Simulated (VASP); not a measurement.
# B2C (P6_3/mmc) in VASP: single point with PBE

Aim: the single point of B2C with PBE.

All numbers are computed with VASP 6.6.1; they aren't measurements. Logs are shortened: lines on timing, memory, paths and dates and some standing lists are left out, and cuts for length are marked.

## 1. The cell of the first run

It takes space group P6_3/mmc (No. 194, hexagonal). Conventional cell: a = 2.578 Å, b = 2.578 Å, c = 7.354 Å, α = 90.00°, β = 90.00°, γ = 120.00°. B (site symmetry 3m) has 1 B at 1.66 Å and 3 C at 1.70 Å within 2.2 Å. C (site symmetry -6m2) has 6 B at 1.70 Å within 2.3 Å.

The cell was generated, and may not be a known phase.

## 2. Single point, PBE

Input file INCAR:

```
PREC = Accurate
ENCUT = 600
EDIFF = 1E-6
ISMEAR = 0
SIGMA = 0.2
LREAL = F
LASPH = T
NELM = 120
ALGO = Normal
ISIF = 2
LWAVE = F
LCHARG = F
GGA = PE
NBANDS = 19
GGA_COMPAT = F
```

Input file KPOINTS:

```
Automatic mesh
0
Gamma
  7 7 2
```

Input file POSCAR:

```
B2C
1.0
    2.5782906062      0.0000000000      0.0000000000
   -1.2891453031      2.2328651633      0.0000000000
    0.0000000000      0.0000000000      7.3542872985
B C
4 2
Direct
    0.3333333333      0.6666666667      0.3627861802
    0.6666666667      0.3333333333      0.6372138198
    0.6666666667      0.3333333333      0.8627861802
    0.3333333333      0.6666666667      0.1372138198
    0.3333333333      0.6666666667      0.7500000000
    0.6666666667      0.3333333333      0.2500000000
```

Potentials or basis: VASP PAW PBE potentials, release 64 (B, C).

On the command line:

```sh
$ cat potpaw_PBE.64/B/POTCAR potpaw_PBE.64/C/POTCAR > POTCAR
$ mpirun -np 1 vasp_std > vasp.out
```

OUTCAR:

```text
PREC = Accurate
   ENCUT = 600
   EDIFF = 1E-6
   ISMEAR = 0
   LREAL = F
   LASPH = T
   NELM = 120
   ISIF = 2
   GGA = PE

 ion  position               nearest neighbor table
   1  0.333  0.667  0.363-   4 1.66   6 1.70   6 1.70   6 1.70
   2  0.667  0.333  0.637-   3 1.66   5 1.70   5 1.70   5 1.70
   3  0.667  0.333  0.863-   2 1.66   5 1.70   5 1.70   5 1.70
   4  0.333  0.667  0.137-   1 1.66   6 1.70   6 1.70   6 1.70
   5  0.333  0.667  0.750-   2 1.70   3 1.70   2 1.70   3 1.70   2 1.70   3 1.70
   6  0.667  0.333  0.250-   1 1.70   4 1.70   1 1.70   4 1.70   1 1.70   4 1.70

  LATTYP: Found a hexagonal cell.
 ALAT       =     2.5782906062
 C/A-ratio  =     2.8523888195

  Lattice vectors:

 A1 = (   2.5782906062,   0.0000000000,   0.0000000000)
 A2 = (  -1.2891453031,   2.2328651633,   0.0000000000)
 A3 = (   0.0000000000,   0.0000000000,   7.3542872985)

Analysis of symmetry for initial positions (statically):
=====================================================================
 Subroutine PRICEL returns:
 Original cell was already a primitive cell.

 Routine SETGRP: Setting up the symmetry group for a
 hexagonal supercell.

 Subroutine GETGRP returns: Found 24 space group operations
 (whereof 12 operations were pure point group operations)
 out of a pool of 24 trial point group operations.

The static configuration has the point symmetry D_3d.
 The point group associated with its full space group is D_6h.

Analysis of symmetry for dynamics (positions and initial velocities):
=====================================================================
 Subroutine PRICEL returns:
 Original cell was already a primitive cell.

 Routine SETGRP: Setting up the symmetry group for a
 hexagonal supercell.

 Subroutine GETGRP returns: Found 24 space group operations
 (whereof 12 operations were pure point group operations)
 out of a pool of 24 trial point group operations.

The dynamic configuration has the point symmetry D_3d.
 The point group associated with its full space group is D_6h.

 Subroutine INISYM returns: Found 24 space group operations
 (whereof 12 operations are pure point group operations),
 and found     1 'primitive' translations

----------------------------------------------------------------------------------------

                                     Primitive cell

  volume of cell :      42.3385

  direct lattice vectors                    reciprocal lattice vectors
     2.578290606  0.000000000  0.000000000     0.387853874  0.223927539  0.000000000
    -1.289145303  2.232865163  0.000000000     0.000000000  0.447855077  0.000000000
     0.000000000  0.000000000  7.354287299     0.000000000  0.000000000  0.135975107

  length of vectors
     2.578290606  2.578290606  7.354287299     0.447855077  0.447855077  0.135975107

  position of ions in fractional coordinates (direct lattice)
     0.333333333  0.666666667  0.362786180
     0.666666667  0.333333333  0.637213820
     0.666666667  0.333333333  0.862786180
     0.333333333  0.666666667  0.137213820
     0.333333333  0.666666667  0.750000000
     0.666666667  0.333333333  0.250000000

  ion indices of the primitive-cell ions
   primitive index   ion index
                 1           1
                 2           2
                 3           3
                 4           4
                 5           5
                 6           6

----------------------------------------------------------------------------------------

 KPOINTS: Automatic mesh

Automatic generation of k-mesh.
 Grid dimensions read from file:
 generate k-points for:    7    7    2

 Generating k-lattice:

  Cartesian coordinates                     Fractional coordinates (reciprocal lattice)
     0.055407696  0.031989648  0.000000000     0.142857143  0.000000000  0.000000000
     0.000000000  0.063979297  0.000000000     0.000000000  0.142857143  0.000000000
     0.000000000  0.000000000  0.067987553     0.000000000  0.000000000  0.500000000

  Length of vectors
     0.063979297  0.063979297  0.067987553

  Shift w.r.t. Gamma in fractional coordinates (k-lattice)
     0.000000000  0.000000000  0.000000000

 Subroutine IBZKPT returns following result:
 ===========================================

 Found     16 irreducible k-points:

 Following reciprocal coordinates:
            Coordinates               Weight
  0.000000  0.000000  0.000000      1.000000
  0.142857  0.000000  0.000000      6.000000
  0.285714 -0.000000  0.000000      6.000000
  0.428571 -0.000000  0.000000      6.000000
  0.142857  0.142857  0.000000      6.000000
  0.285714  0.142857  0.000000     12.000000
[... 8 lines left out ...]
  0.428571  0.142857  0.500000      6.000000
  0.285714  0.285714  0.500000      6.000000
   k-points           NKPTS =     16   k-points in BZ     NKDIM =     16   number of bands    NBANDS=     19
   number of dos      NEDOS =    301   number of ions     NIONS =      6
   total plane-waves  NPLWV =  34560
   dimension x,y,z NGX =    24 NGY =   24 NGZ =   60
   dimension x,y,z NGXF=    48 NGYF=   48 NGZF=  120
   ions per type =               4   2
   NGX,Y,Z   is equivalent  to a cutoff of  15.47, 15.47, 13.56 a.u.
   NGXF,Y,Z  is equivalent  to a cutoff of  30.95, 30.95, 27.13 a.u.
 SYSTEM =  unknown system
   PREC   = accura    normal or accurate (medium, high low for compatibility)
   ISTART =      0    job   : 0-new  1-cont  2-samecut
   ICHARG =      2    charge: 1-file 2-atom 10-const
   ISPIN  =      1    spin polarized calculation?
   LNONCOLLINEAR =      F non collinear calculations
   LSORBIT =      F    spin-orbit coupling
   LASPH  =      T    aspherical Exc in radial PAW
   ENCUT  =  600.0 eV  44.10 Ry    6.64 a.u.   5.15  5.15 14.69*2*pi/ulx,y,z
   NELM   =    120;   NELMIN=  2; NELMDL= -5     # of ELM steps
   EDIFF  = 0.1E-05   stopping-criterion for ELM
   LREAL  =      F    real-space projection
   EDIFFG = 0.1E-04   stopping-criterion for IOM
   NSW    =      0    number of steps for IOM
   IBRION =     -1    ionic relax: 0-MD 1-quasi-New 2-CG
   NFREE  =      0    steps in history (QN), initial steepest desc. (CG)
   ISIF   =      2    stress and relaxation
   ISYM   =      2    0-nonsym 1-usesym 2-fastsym
   POTIM  = 0.5000    time-step for ionic-motion
   TEBEG  =    0.0;   TEEND  =   0.0 temperature during run
   PSTRESS=    0.0 pullay stress
   NELECT =      20.0000    total number of electrons
   NUPDOWN=      -1.0000    fix difference up-down
   EMIN   =  10.00;   EMAX   =-10.00  energy-range for DOS
   EFERMI =   0.00;   METHOD = LEGACY
   ISMEAR =     0;   SIGMA  =   0.20  broadening in eV -4-tet -1-fermi 0-gaus
   EFERMI_NEDOS =   21; number of points for ismear=-14 and -15
   IALGO  =     38    algorithm
   IMIX   =      4    mixing-type and parameters
     AMIX     =   0.40;   BMIX     =  1.00
     AMIX_MAG =   1.60;   BMIX_MAG =  1.00
  volume/ion in A,a.u.               =       7.06        47.62
  Fermi-wavevector in a.u.,A,eV,Ry     =   1.274989  2.409380 22.117597  1.625597
  Thomas-Fermi vector in A             =   2.407726
   LORBIT       =      0    0 simple, 1 ext, 2 COOP (PROOUT), +10 PAW based schemes
   GGA     = PE    functional components
   LHFCALC =     F    Hartree Fock is set to
   AEXX    =    0.0000 exact exchange contribution
   IVDW    =     0    specifies the selected vdW correction
   LEPSILON=     F    determine dielectric tensor
   LRPA    =     F    only Hartree local field effects (RPA)
 non-spin polarized calculation
 Gauss-broadening in eV      SIGMA  =   0.20
  energy-cutoff  :      600.00
  volume of cell :       42.34
 maximum number of plane-waves:      1424
 NGX is ok and might be reduce to    24
   NGX = 11   NGY = 11   NGZ = 29

 number of electron      20.0000000 magnetization

 Free energy of the ion-electron system (eV)
  ---------------------------------------------------
  ext. energy  EPLUGINS =         0.00000000
  ---------------------------------------------------
  free energy    TOTEN  =       -37.66583870 eV

  energy without entropy =      -37.65954682  energy(sigma->0) =      -37.66269276

 E-fermi :   7.6765     XC(G=0): -12.0399

 val. band max:        7.1650483178   @ k =   0.2857   0.1429   0.0000
 cond. band min:       7.9041911851   @ k =   0.2857   0.2857   0.0000
 fundamental gap:      0.7391428673
 Fermi energy:         7.6765325488

 k-point     1 :       0.0000    0.0000    0.0000
  band No.  band energies     occupation
      1     -11.7385      2.00000
      2     -11.3023      2.00000
      3      -4.5145      2.00000
      4      -0.4621      2.00000
      5       0.4252      2.00000
      6       6.0954      2.00000
[... 11 lines left out ...]
     18      15.9100      0.00000
     19      16.2197      0.00000

 k-point     2 :       0.1429    0.0000    0.0000
  band No.  band energies     occupation
      1     -11.2649      2.00000
      2     -10.8355      2.00000
      3      -4.0309      2.00000
      4      -0.0943      2.00000
      5       0.8211      2.00000
      6       3.7657      2.00000
[... 11 lines left out ...]
     18      15.8622      0.00000
     19      16.1067      0.00000

 k-point     3 :       0.2857   -0.0000    0.0000
  band No.  band energies     occupation
      1      -9.8567      2.00000
      2      -9.4494      2.00000
      3      -2.6126      2.00000
      4      -0.3308      2.00000
      5      -0.1846      2.00000
      6       0.8952      2.00000
[... 11 lines left out ...]
     18      17.0376      0.00000
     19      17.1265      0.00000

 k-point     4 :       0.4286   -0.0000    0.0000
  band No.  band energies     occupation
      1      -7.6074      2.00000
      2      -7.2542      2.00000
      3      -4.0746      2.00000
      4      -3.7377      2.00000
      5      -0.4654      2.00000
      6       1.5602      2.00000
[... 11 lines left out ...]
     18      16.4623      0.00000
     19      16.6288      0.00000

 k-point     5 :       0.1429    0.1429    0.0000
  band No.  band energies     occupation
      1     -10.3236      2.00000
      2      -9.9085      2.00000
      3      -3.0780      2.00000
      4       0.5975      2.00000
      5       0.8694      2.00000
      6       1.3381      2.00000
[... 11 lines left out ...]
     18      16.2634      0.00000
     19      16.5496      0.00000

 k-point     6 :       0.2857    0.1429    0.0000
  band No.  band energies     occupation
      1      -8.4773      2.00000
      2      -8.0962      2.00000
      3      -2.1005      2.00000
      4      -1.8679      2.00000
      5      -1.2605      2.00000
      6       1.3205      2.00000
[... 11 lines left out ...]
     18      16.5745      0.00000
     19      17.7215      0.00000

 k-point     7 :       0.4286    0.1429    0.0000
  band No.  band energies     occupation
      1      -6.3473      2.00000
      2      -6.0724      2.00000
      3      -4.9037      2.00000
      4      -4.5369      2.00000
      5       0.6425      2.00000
      6       0.8091      2.00000
[... 11 lines left out ...]
     18      16.6112      0.00000
     19      18.5440      0.00000

 k-point     8 :       0.2857    0.2857    0.0000
  band No.  band energies     occupation
      1      -6.3178      2.00000
      2      -5.9981      2.00000
      3      -3.6648      2.00000
      4      -3.4253      2.00000
      5      -1.4389      2.00000
      6      -0.9314      2.00000
[... 80 lines left out ...]
 k-point    12 :       0.4286   -0.0000    0.5000
  band No.  band energies     occupation
      1      -7.4406      2.00000
      2      -7.4406      2.00000
      3      -3.9151      2.00000
      4      -3.9151      2.00000
      5       0.4237      2.00000
      6       0.4237      2.00000
[... 11 lines left out ...]
     18      15.6070      0.00000
     19      17.2641      0.00000

 k-point    13 :       0.1429    0.1429    0.5000
  band No.  band energies     occupation
      1     -10.1297      2.00000
      2     -10.1297      2.00000
      3      -1.8996      2.00000
      4      -1.8996      2.00000
      5       1.4132      2.00000
      6       1.4132      2.00000
[... 11 lines left out ...]
     18      16.1914      0.00000
     19      17.2906      0.00000

 k-point    14 :       0.2857    0.1429    0.5000
  band No.  band energies     occupation
      1      -8.2982      2.00000
      2      -8.2982      2.00000
      3      -1.9982      2.00000
      4      -1.9982      2.00000
      5      -0.1762      2.00000
      6      -0.1762      2.00000
[... 11 lines left out ...]
     18      17.1738      0.00000
     19      18.5145      0.00000

 k-point    15 :       0.4286    0.1429    0.5000
  band No.  band energies     occupation
      1      -6.2150      2.00000
      2      -6.2150      2.00000
      3      -4.7324      2.00000
      4      -4.7324      2.00000
      5       0.9070      2.00000
      6       0.9070      2.00000
[... 11 lines left out ...]
     18      16.4940      0.00000
     19      18.4705      0.00000

 k-point    16 :       0.2857    0.2857    0.5000
  band No.  band energies     occupation
      1      -6.1659      2.00000
      2      -6.1659      2.00000
      3      -3.5494      2.00000
      4      -3.5494      2.00000
      5      -1.2062      2.00000
      6      -1.2062      2.00000
[... 11 lines left out ...]
     18      17.5279      0.00000
     19      18.9923      0.00000

------------------------ aborting loop because EDIFF is reached ----------------------------------------

  FORCE on cell =-STRESS in cart. coord.  units (eV):
  Direction    XX          YY          ZZ          XY          YZ          ZX
  --------------------------------------------------------------------------------------
  -------------------------------------------------------------------------------------
  Total        0.1927713      0.1927713      0.0908280      0.0000000     -0.0000000      0.0000000
  in kB        7.2948788      7.2948788      3.4371240      0.0000000     -0.0000000      0.0000000
  external PRESSURE =       6.0089605 kB  Pullay stress =       0.0000000 kB

 VOLUME and BASIS-vectors are now :
 -----------------------------------------------------------------------------
  energy-cutoff  :      600.00
  volume of cell :       42.34
      direct lattice vectors                 reciprocal lattice vectors
     2.578290606  0.000000000  0.000000000     0.387853874  0.223927539  0.000000000
    -1.289145303  2.232865163  0.000000000     0.000000000  0.447855077  0.000000000
     0.000000000  0.000000000  7.354287299     0.000000000  0.000000000  0.135975107

 POSITION                                       TOTAL-FORCE (eV/Angst)
 -----------------------------------------------------------------------------------
     -0.00000      1.48858      2.66803         0.000000     -0.000000      0.047306
      1.28915      0.74429      4.68625         0.000000      0.000000     -0.047306
      1.28915      0.74429      6.34518         0.000000     -0.000000      0.047306
     -0.00000      1.48858      1.00911         0.000000      0.000000     -0.047306
     -0.00000      1.48858      5.51572        -0.000000     -0.000000      0.000000
      1.28915      0.74429      1.83857        -0.000000      0.000000      0.000000
 -----------------------------------------------------------------------------------
    total drift:                               -0.000000      0.000000     -0.000000

  FREE ENERGIE OF THE ION-ELECTRON SYSTEM (eV)
  ---------------------------------------------------
  free  energy   TOTEN  =       -37.6658386980 eV

  energy  without entropy=      -37.6595468241  energy(sigma->0) =      -37.66269276
```

Wall time 22 s (1 thread of Intel Xeon 8481C, shared host); peak memory 0.17 GiB.

What came out:

* Free energy: -37.6658 eV
* Pressure: 0.6 GPa
* Largest force: 0.047 eV/Å
* Band gap on the k mesh: zero (bands 10 and 11 overlap by 2.29 eV)

Forces on the atoms (eV/Å):
```
B    0.000  0.000  0.047
B    0.000  0.000 -0.047
B    0.000  0.000  0.047
B    0.000  0.000 -0.047
C    0.000  0.000  0.000
C    0.000  0.000  0.000
```

Stress tensor (GPa, compression positive):
```
0.73 0.00 0.00
0.00 0.73 0.00
0.00 0.00 0.34
```

Levels at points of the mesh, in eV from the Fermi level:
```
           k point  band 8  band 9  band 10  band 11  band 12  band 13
(0.00, 0.00, 0.00)   -1.36   -1.36     1.31     2.39     6.72     6.72
(0.00, 0.00, 0.50)   -1.47   -1.47    -1.47     6.29     6.29     6.77
```

Caveat: the k points lie up to 0.43 Å⁻¹ apart, too coarse for converged energies and pressures of a metal.

The gap in the log of VASP goes by the Fermi energy; the results here count the filled bands.